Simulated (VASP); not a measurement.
# La2Ta2O (P4/nmm) in VASP: notebook

Runs on La2Ta2O. Level: PBE. Tasks: single point, relaxation of cell and atoms.

Program: VASP 6.6.1. These are calculated values, not measurements. Logs are shortened: lines on timing, memory, paths and dates and some standing lists are left out, and cuts for length are marked.

## 1. The cell of the first run

The structure is tetragonal, space group P4/nmm (No. 129). Conventional cell: a = 3.772 Å, b = 3.772 Å, c = 18.131 Å, α = 90.00°, β = 90.00°, γ = 90.00°. La (site symmetry 4mm) has 4 O at 2.32 Å within 3.1 Å. Within 4.3 Å of La (site symmetry 4mm) lie 5 Ta at 3.27 to 3.35 Å and 4 La at 3.77 Å. Ta (site symmetry 4mm) has 5 Ta at 2.72 to 2.94 Å and 4 La at 3.35 Å within 3.6 Å. Within 3.6 Å of Ta (site symmetry 4mm) lie 9 Ta at 2.72 to 3.05 Å and 1 La at 3.27 Å. Within 3.1 Å of O (site symmetry -4m2) lie 4 La at 2.32 Å and 4 O at 2.67 Å.

## 2. Single point, PBE

Contents of INCAR:

```
SYSTEM = La2Ta2O
  PREC = Accurate
  ENCUT = 520
  EDIFF = 1E-7
  ISMEAR = 0
  SIGMA = 0.2
  LREAL = .False.
  LASPH = .True.
  NELM = 100
  ALGO = Normal
  ISIF = 2
  LWAVE = .False.
  LCHARG = .False.
  GGA = PE
  NBANDS = 61
```

Contents of KPOINTS:

```
Automatic mesh
0
Gamma
  5 5 1
  0 0 0
```

Contents of POSCAR:

```
La2Ta2O
1.0
    3.7723191479      0.0000000000      0.0000000000
    0.0000000000      3.7723191479      0.0000000000
    0.0000000000      0.0000000000     18.1309418489
La Ta O
4 4 2
Direct
    0.0000000000      0.5000000000      0.9257315740
    0.5000000000      0.0000000000      0.0742684260
    0.0000000000      0.5000000000      0.2790091389
    0.5000000000      0.0000000000      0.7209908611
    0.5000000000      0.0000000000      0.3906015504
    0.5000000000      0.0000000000      0.5408656067
    0.0000000000      0.5000000000      0.6093984496
    0.0000000000      0.5000000000      0.4591343933
    0.5000000000      0.5000000000      0.0000000000
    0.0000000000      0.0000000000      0.0000000000
```

Potentials or basis: VASP PAW PBE potentials, release 64 (La, Ta_pv, O).

Launch:

```bash
$ cat potpaw_PBE.64/La/POTCAR potpaw_PBE.64/Ta_pv/POTCAR potpaw_PBE.64/O/POTCAR > POTCAR
$ mpirun -np 1 vasp_std > vasp.out
```

OUTCAR:

```text
SYSTEM = La2Ta2O
   PREC = Accurate
   ENCUT = 520
   EDIFF = 1E-7
   ISMEAR = 0
   LREAL = .False.
   LASPH = .True.
   NELM = 100
   ISIF = 2
   GGA = PE

 ion  position               nearest neighbor table
   1  0.000  0.500  0.926-   9 2.32  10 2.32  10 2.32   9 2.32
   2  0.500  0.000  0.074-   9 2.32  10 2.32   9 2.32  10 2.32
   3  0.000  0.500  0.279-   8 3.27   5 3.35   5 3.35   5 3.35   5 3.35
   4  0.500  0.000  0.721-   6 3.27   7 3.35   7 3.35   7 3.35   7 3.35
   5  0.500  0.000  0.391-   6 2.72   8 2.94   8 2.94   8 2.94   8 2.94   3 3.35   3 3.35   3 3.35
                             3 3.35
   6  0.500  0.000  0.541-   5 2.72   7 2.94   7 2.94   7 2.94   7 2.94   8 3.05   8 3.05   8 3.05
                             8 3.05   4 3.27
   7  0.000  0.500  0.609-   8 2.72   6 2.94   6 2.94   6 2.94   6 2.94   4 3.35   4 3.35   4 3.35
                             4 3.35
   8  0.000  0.500  0.459-   7 2.72   5 2.94   5 2.94   5 2.94   5 2.94   6 3.05   6 3.05   6 3.05
                             6 3.05   3 3.27
   9  0.500  0.500  0.000-   1 2.32   2 2.32   2 2.32   1 2.32
  10  0.000  0.000  0.000-   1 2.32   2 2.32   1 2.32   2 2.32

  LATTYP: Found a simple tetragonal cell.
 ALAT       =     3.7723191479
 C/A-ratio  =     4.8063117510

  Lattice vectors:

 A1 = (   3.7723191479,   0.0000000000,   0.0000000000)
 A2 = (   0.0000000000,   3.7723191479,   0.0000000000)
 A3 = (   0.0000000000,   0.0000000000,  18.1309418489)

Analysis of symmetry for initial positions (statically):
=====================================================================
 Subroutine PRICEL returns:
 Original cell was already a primitive cell.

 Routine SETGRP: Setting up the symmetry group for a
 simple tetragonal supercell.

 Subroutine GETGRP returns: Found 16 space group operations
 (whereof  8 operations were pure point group operations)
 out of a pool of 16 trial point group operations.

The static configuration has the point symmetry D_2d.
 The point group associated with its full space group is D_4h.

Analysis of symmetry for dynamics (positions and initial velocities):
=====================================================================
 Subroutine PRICEL returns:
 Original cell was already a primitive cell.

 Routine SETGRP: Setting up the symmetry group for a
 simple tetragonal supercell.

 Subroutine GETGRP returns: Found 16 space group operations
 (whereof  8 operations were pure point group operations)
 out of a pool of 16 trial point group operations.

The dynamic configuration has the point symmetry D_2d.
 The point group associated with its full space group is D_4h.

 Subroutine INISYM returns: Found 16 space group operations
 (whereof  8 operations are pure point group operations),
 and found     1 'primitive' translations

----------------------------------------------------------------------------------------

                                     Primitive cell

  volume of cell :     258.0104

  direct lattice vectors                    reciprocal lattice vectors
     3.772319148  0.000000000  0.000000000     0.265088918  0.000000000  0.000000000
     0.000000000  3.772319148  0.000000000     0.000000000  0.265088918  0.000000000
     0.000000000  0.000000000 18.130941849     0.000000000  0.000000000  0.055154333

  length of vectors
     3.772319148  3.772319148 18.130941849     0.265088918  0.265088918  0.055154333

  position of ions in fractional coordinates (direct lattice)
     0.000000000  0.500000000  0.925731574
     0.500000000  0.000000000  0.074268426
     0.000000000  0.500000000  0.279009139
     0.500000000  0.000000000  0.720990861
     0.500000000  0.000000000  0.390601550
     0.500000000  0.000000000  0.540865607
     0.000000000  0.500000000  0.609398450
     0.000000000  0.500000000  0.459134393
     0.500000000  0.500000000  0.000000000
     0.000000000  0.000000000  0.000000000

  ion indices of the primitive-cell ions
   primitive index   ion index
                 1           1
                 2           2
                 3           3
                 4           4
                 5           5
                 6           6
                 7           7
                 8           8
                 9           9
                10          10

----------------------------------------------------------------------------------------

 KPOINTS: Automatic mesh

Automatic generation of k-mesh.
 Grid dimensions read from file:
 generate k-points for:    5    5    1

 Generating k-lattice:

  Cartesian coordinates                     Fractional coordinates (reciprocal lattice)
     0.053017784  0.000000000  0.000000000     0.200000000  0.000000000  0.000000000
     0.000000000  0.053017784  0.000000000     0.000000000  0.200000000  0.000000000
     0.000000000  0.000000000  0.055154333     0.000000000  0.000000000  1.000000000

  Length of vectors
     0.053017784  0.053017784  0.055154333

  Shift w.r.t. Gamma in fractional coordinates (k-lattice)
     0.000000000  0.000000000  0.000000000

 Subroutine IBZKPT returns following result:
 ===========================================

 Found      6 irreducible k-points:

 Following reciprocal coordinates:
            Coordinates               Weight
  0.000000  0.000000  0.000000      1.000000
  0.200000  0.000000  0.000000      4.000000
  0.400000  0.000000  0.000000      4.000000
  0.200000  0.200000  0.000000      4.000000
  0.400000  0.200000  0.000000      8.000000
  0.400000  0.400000  0.000000      4.000000
   k-points           NKPTS =      6   k-points in BZ     NKDIM =      6   number of bands    NBANDS=     61
   number of dos      NEDOS =    301   number of ions     NIONS =     10
   total plane-waves  NPLWV = 109760
   dimension x,y,z NGX =    28 NGY =   28 NGZ =  140
   dimension x,y,z NGXF=    56 NGYF=   56 NGZF=  280
   ions per type =               4   4   2
   NGX,Y,Z   is equivalent  to a cutoff of  12.34, 12.34, 12.84 a.u.
   NGXF,Y,Z  is equivalent  to a cutoff of  24.68, 24.68, 25.67 a.u.
 SYSTEM =  La2Ta2O
   PREC   = accura    normal or accurate (medium, high low for compatibility)
   ISTART =      0    job   : 0-new  1-cont  2-samecut
   ICHARG =      2    charge: 1-file 2-atom 10-const
   ISPIN  =      1    spin polarized calculation?
   LNONCOLLINEAR =      F non collinear calculations
   LSORBIT =      F    spin-orbit coupling
   LASPH  =      T    aspherical Exc in radial PAW
   ENCUT  =  520.0 eV  38.22 Ry    6.18 a.u.   7.01  7.01 33.71*2*pi/ulx,y,z
   NELM   =    100;   NELMIN=  2; NELMDL= -5     # of ELM steps
   EDIFF  = 0.1E-06   stopping-criterion for ELM
   LREAL  =      F    real-space projection
   EDIFFG = 0.1E-05   stopping-criterion for IOM
   NSW    =      0    number of steps for IOM
   IBRION =     -1    ionic relax: 0-MD 1-quasi-New 2-CG
   NFREE  =      0    steps in history (QN), initial steepest desc. (CG)
   ISIF   =      2    stress and relaxation
   ISYM   =      2    0-nonsym 1-usesym 2-fastsym
   POTIM  = 0.5000    time-step for ionic-motion
   TEBEG  =    0.0;   TEEND  =   0.0 temperature during run
   PSTRESS=    0.0 pullay stress
   NELECT =     100.0000    total number of electrons
   NUPDOWN=      -1.0000    fix difference up-down
   EMIN   =  10.00;   EMAX   =-10.00  energy-range for DOS
   EFERMI =   0.00;   METHOD = LEGACY
   ISMEAR =     0;   SIGMA  =   0.20  broadening in eV -4-tet -1-fermi 0-gaus
   EFERMI_NEDOS =   21; number of points for ismear=-14 and -15
   IALGO  =     38    algorithm
   IMIX   =      4    mixing-type and parameters
     AMIX     =   0.40;   BMIX     =  1.00
     AMIX_MAG =   1.60;   BMIX_MAG =  1.00
  volume/ion in A,a.u.               =      25.80       174.11
  Fermi-wavevector in a.u.,A,eV,Ry     =   1.193610  2.255596 19.384284  1.424705
  Thomas-Fermi vector in A             =   2.329620
   LORBIT       =      0    0 simple, 1 ext, 2 COOP (PROOUT), +10 PAW based schemes
   GGA     = PE    functional components
   LHFCALC =     F    Hartree Fock is set to
   AEXX    =    0.0000 exact exchange contribution
   IVDW    =     0    specifies the selected vdW correction
   LEPSILON=     F    determine dielectric tensor
   LRPA    =     F    only Hartree local field effects (RPA)
 non-spin polarized calculation
 Gauss-broadening in eV      SIGMA  =   0.20
  energy-cutoff  :      520.00
  volume of cell :      258.01
 maximum number of plane-waves:      6970
   NGX = 15   NGY = 15   NGZ = 67

 number of electron     100.0000000 magnetization

 number of electron      99.9999987 magnetization

 Free energy of the ion-electron system (eV)
  ---------------------------------------------------
  ext. energy  EPLUGINS =         0.00000000
  ---------------------------------------------------
  free energy    TOTEN  =       -85.35586065 eV

  energy without entropy =      -85.17799733  energy(sigma->0) =      -85.26692899

 E-fermi :   6.3597     XC(G=0): -10.0631

 val. band max:        6.3219824435   @ k =   0.0000   0.0000   0.0000
 cond. band min:       6.4607083000   @ k =   0.4000   0.0000   0.0000
 fundamental gap:      0.1387258565
 Fermi energy:         6.3597095770

 k-point     1 :       0.0000    0.0000    0.0000
  band No.  band energies     occupation
      1     -28.2857      2.00000
      2     -28.2765      2.00000
      3     -28.2345      2.00000
      4     -28.2345      2.00000
      5     -27.9838      2.00000
      6     -27.9838      2.00000
[... 53 lines left out ...]
     60       7.7653      0.00000
     61       7.9093      0.00000

 k-point     2 :       0.2000    0.0000    0.0000
  band No.  band energies     occupation
      1     -28.3500      2.00000
      2     -28.3381      2.00000
      3     -28.1827      2.00000
      4     -28.1634      2.00000
      5     -27.9604      2.00000
      6     -27.9104      2.00000
[... 245 lines left out ...]
     60       7.7661      0.00000
     61       8.0332      0.00000

 k-point     6 :       0.4000    0.4000    0.0000
  band No.  band energies     occupation
      1     -28.3506      2.00000
      2     -28.3449      2.00000
      3     -28.3089      2.00000
      4     -28.2403      2.00000
      5     -28.0564      2.00000
      6     -27.9909      2.00000
[... 53 lines left out ...]
     60       7.6783      0.00000
     61       8.0491      0.00000

------------------------ aborting loop because EDIFF is reached ----------------------------------------

  FORCE on cell =-STRESS in cart. coord.  units (eV):
  Direction    XX          YY          ZZ          XY          YZ          ZX
  --------------------------------------------------------------------------------------
  -------------------------------------------------------------------------------------
  Total       -0.2150481     -0.2150481     -0.2143106      0.0000000     -0.0000000      0.0000000
  in kB       -1.3353928     -1.3353928     -1.3308129      0.0000000     -0.0000000      0.0000000
  external PRESSURE =      -1.3338662 kB  Pullay stress =       0.0000000 kB

 VOLUME and BASIS-vectors are now :
 -----------------------------------------------------------------------------
  energy-cutoff  :      520.00
  volume of cell :      258.01
      direct lattice vectors                 reciprocal lattice vectors
     3.772319148  0.000000000  0.000000000     0.265088918  0.000000000  0.000000000
     0.000000000  3.772319148  0.000000000     0.000000000  0.265088918  0.000000000
     0.000000000  0.000000000 18.130941849     0.000000000  0.000000000  0.055154333

 POSITION                                       TOTAL-FORCE (eV/Angst)
 -----------------------------------------------------------------------------------
      0.00000      1.88616     16.78439         0.000000      0.000000      0.069365
      1.88616      0.00000      1.34656         0.000000     -0.000000     -0.069365
      0.00000      1.88616      5.05870         0.000000      0.000000     -0.031757
      1.88616      0.00000     13.07224        -0.000000     -0.000000      0.031757
      1.88616      0.00000      7.08197         0.000000      0.000000      0.031397
      1.88616      0.00000      9.80640         0.000000      0.000000      0.011717
      0.00000      1.88616     11.04897         0.000000      0.000000     -0.031397
      0.00000      1.88616      8.32454        -0.000000      0.000000     -0.011717
      1.88616      1.88616      0.00000         0.000000     -0.000000     -0.000000
      0.00000      0.00000      0.00000         0.000000      0.000000     -0.000000
 -----------------------------------------------------------------------------------
    total drift:                                0.000000      0.000000      0.000000

  FREE ENERGIE OF THE ION-ELECTRON SYSTEM (eV)
  ---------------------------------------------------
  free  energy   TOTEN  =       -85.3558606454 eV

  energy  without entropy=      -85.1779973333  energy(sigma->0) =      -85.26692899
```

Wall time 9.1 min (1 thread of Intel Xeon 8259CL, shared host); peak memory 0.36 GiB.

Results:

| Item | Value |
| --- | --- |
| Free energy | -85.3559 eV |
| Pressure | -0.1 GPa |
| Largest force | 0.069 eV/Å |
| Band gap on the k mesh | zero (bands 50 and 51 overlap by 0.08 eV) |

Forces in eV/Å, atoms in the order of the input:
```
La   0.000  0.000  0.069
La   0.000  0.000 -0.069
La   0.000  0.000 -0.032
La   0.000  0.000  0.032
Ta   0.000  0.000  0.031
Ta   0.000  0.000  0.012
Ta   0.000  0.000 -0.031
Ta   0.000  0.000 -0.012
O    0.000  0.000  0.000
O    0.000  0.000  0.000
```

Caveat: spin-orbit coupling is left out, which moves the levels of the heavy elements.

## 3. Relaxation of cell and atoms, PBE

This run uses another cell than the first one, of 19.98 Å³/atom.

Contents of INCAR:

```
SYSTEM = La2Ta2O
  PREC = Accurate
  ENCUT = 600
  EDIFF = 1E-6
  ISMEAR = 0
  SIGMA = 0.2
  LREAL = .FALSE.
  LASPH = .TRUE.
  NELM = 60
  ALGO = Normal
  ISIF = 3
  LWAVE = .FALSE.
  LCHARG = .FALSE.
  GGA = PE
  IBRION = 2
  NSW = 36
  EDIFFG = -0.08
```

Contents of KPOINTS:

```
Automatic mesh
0
G
  5 5 1
  0 0 0
```

Contents of POSCAR:

```
La2Ta2O
1.0
    3.6500000000      0.0000000000      0.0000000000
    0.0000000000      3.6500000000      0.0000000000
    0.0000000000      0.0000000000     15.0000000000
La Ta O
4 4 2
Direct
    0.0000000000      0.5000000000      0.9030000000
    0.5000000000      0.0000000000      0.0970000000
    0.0000000000      0.5000000000      0.2400000000
    0.5000000000      0.0000000000      0.7600000000
    0.5000000000      0.0000000000      0.3600000000
    0.5000000000      0.0000000000      0.5470000000
    0.0000000000      0.5000000000      0.6400000000
    0.0000000000      0.5000000000      0.4530000000
    0.5000000000      0.5000000000      0.0000000000
    0.0000000000      0.0000000000      0.0000000000
```

Potentials or basis: VASP PAW PBE potentials, release 64 (La, Ta_pv, O).

Launch:

```bash
$ cat potpaw_PBE.64/La/POTCAR potpaw_PBE.64/Ta_pv/POTCAR potpaw_PBE.64/O/POTCAR > POTCAR
$ mpirun -np 1 vasp_std > vasp.out
```

Wall time 73 min (1 thread of Intel Xeon 8259CL, shared host); peak memory 0.39 GiB.

Results (log left out):

| Quantity | Value |
| --- | --- |
| Free energy | -85.3297 eV |
| Relaxed volume | 25.71 Å³/atom |
| Relaxed cell | a = 3.773 Å, b = 3.773 Å, c = 18.056 Å, α = 90.00°, β = 90.00°, γ = 90.00° |
| Space group after relaxing (to 0.1 Å) | P4/nmm (No. 129) |
| Energy gained by relaxing | 229.7 meV/atom |
| Ionic steps | 17 |
| Pressure after relaxing | -0.1 GPa |
| Largest force after relaxing | 0.028 eV/Å |
| Band gap on the k mesh | zero (bands 50 and 51 overlap by 0.08 eV) |

Forces on the atoms (eV/Å):
```
La   0.000  0.000 -0.014
La   0.000  0.000  0.014
La   0.000  0.000 -0.012
La   0.000  0.000  0.012
Ta   0.000  0.000  0.027
Ta   0.000  0.000 -0.028
Ta   0.000  0.000 -0.027
Ta   0.000  0.000  0.028
O    0.000  0.000  0.000
O    0.000  0.000  0.000
```

The path:
```tsv
step	energy change (eV)	largest force (eV/Å)	pressure (GPa)	volume (Å³)
1	0.0000	2.1495	7.17	199.84
2	-0.8318	1.6468	-3.35	226.80
3	-0.8345	1.6658	-2.81	224.91
4	-1.0758	0.8226	2.36	222.86
5	-1.0964	0.6254	1.12	223.31
6	-1.2399	0.7289	0.61	227.46
7	-1.5958	1.0229	-0.28	240.00
8	-1.8044	1.2334	-1.36	265.44
9	-1.8542	1.0052	-0.81	256.11
10	-2.0447	0.8376	-0.63	257.33
11	-2.1733	0.6192	-0.29	258.71
12	-2.1788	0.5735	-0.19	258.99
13	-2.2546	0.3746	-0.26	258.09
14	-2.2912	0.2873	-0.29	256.94
15	-2.2902	0.2114	0.90	254.67
16	-2.2954	0.0932	0.27	255.86
17	-2.2975	0.0282	-0.05	257.07
```

Final structure:
```
CELL_PARAMETERS angstrom
3.77325 0.00000 0.00000
0.00000 3.77325 0.00000
0.00000 0.00000 18.05608
ATOMIC_POSITIONS crystal
La 0.00000 0.50000 0.92572
La 0.50000 0.00000 0.07428
La 0.00000 0.50000 0.27813
La 0.50000 0.00000 0.72187
Ta 0.50000 0.00000 0.39018
Ta 0.50000 0.00000 0.54117
Ta 0.00000 0.50000 0.60982
Ta 0.00000 0.50000 0.45883
O 0.50000 0.50000 0.00000
O 0.00000 0.00000 0.00000
```

Levels at points of the mesh, in eV from the Fermi level:
```
           k point  band 46  band 47  band 48  band 49  band 50  band 51  band 52  band 53  band 54  band 55
(0.00, 0.00, 0.00)    -0.92    -0.52    -0.46    -0.46    -0.29    -0.03    -0.03     0.19     0.25     0.95
```

Caveat: the k points lie up to 0.35 Å⁻¹ apart in the final cell; the volume moved by over 15 % at a fixed basis, so the end points are rough; spin-orbit coupling is left out, which moves the levels of the heavy elements.

## 4. Single point, PBE

Contents of INCAR:

```
SYSTEM = La2Ta2O
PREC = Accurate
ENCUT = 520
EDIFF = 1E-6
ISMEAR = 0
SIGMA = 0.2
LREAL = .FALSE.
LASPH = .TRUE.
NELM = 100
ALGO = Normal
ISIF = 2
LWAVE = .FALSE.
LCHARG = .FALSE.
GGA = PE
NBANDS = 61
```

Contents of KPOINTS:

```
regular mesh
0
G
  6 6 2
  0 0 0
```

Contents of POSCAR:

```
La2Ta2O
1.0
    3.7643364136      0.0000000000      0.0000000000
    0.0000000000      3.7643364136      0.0000000000
    0.0000000000      0.0000000000     18.1858438438
La Ta O
4 4 2
Direct
    0.0000000000      0.5000000000      0.9257798732
    0.5000000000      0.0000000000      0.0742201268
    0.0000000000      0.5000000000      0.2778119024
    0.5000000000      0.0000000000      0.7221880976
    0.5000000000      0.0000000000      0.3906528890
    0.5000000000      1.0000000000      0.5412835607
    0.0000000000      0.5000000000      0.6093471110
    0.0000000000      0.5000000000      0.4587164393
    0.5000000000      0.5000000000      0.0000000000
    0.0000000000      0.0000000000      0.0000000000
```

Launch:

```bash
$ cat potpaw_PBE.64/La/POTCAR potpaw_PBE.64/Ta_pv/POTCAR potpaw_PBE.64/O/POTCAR > POTCAR
$ mpirun -np 1 vasp_std > vasp.out
```

Run time: 21 min. Hardware: 1 thread of Intel Xeon 8259CL, shared host; peak memory 0.5 GiB.

The run converged. Its results:

```yaml
Free_energy: -85.3234 eV
Pressure: 0.0 GPa
Largest_force: 0.046 eV/Å
Band_gap_on_the_k_mesh: zero (bands 50 and 51 overlap by 0.31 eV)
```

Forces in eV/Å, atoms in the order of the input:
```
La   0.000  0.000  0.023
La   0.000  0.000 -0.023
La   0.000  0.000 -0.040
La   0.000  0.000  0.040
Ta   0.000  0.000  0.046
Ta   0.000  0.000 -0.027
Ta   0.000  0.000 -0.046
Ta   0.000  0.000  0.027
O    0.000  0.000  0.000
O    0.000  0.000  0.000
```

Levels at points of the mesh, in eV from the Fermi level:
```csv
k point,band 48,band 49,band 50,band 51,band 52,band 53
"(0.00, 0.00, 0.00)",-0.44,-0.44,-0.34,0.01,0.01,0.19
"(0.50, 0.00, 0.00)",-0.52,0.01,0.01,0.10,0.10,0.46
"(0.50, 0.50, 0.00)",-0.81,-0.49,-0.49,0.04,0.04,0.48
"(0.00, 0.00, 0.50)",-0.47,-0.44,-0.44,0.01,0.01,0.18
"(0.50, 0.00, 0.50)",-0.52,-0.01,-0.01,0.11,0.11,0.48
"(0.50, 0.50, 0.50)",-0.82,-0.48,-0.48,0.06,0.06,0.50
```

Caveat: spin-orbit coupling is left out, which moves the levels of the heavy elements.

[end of part 1 of 2]
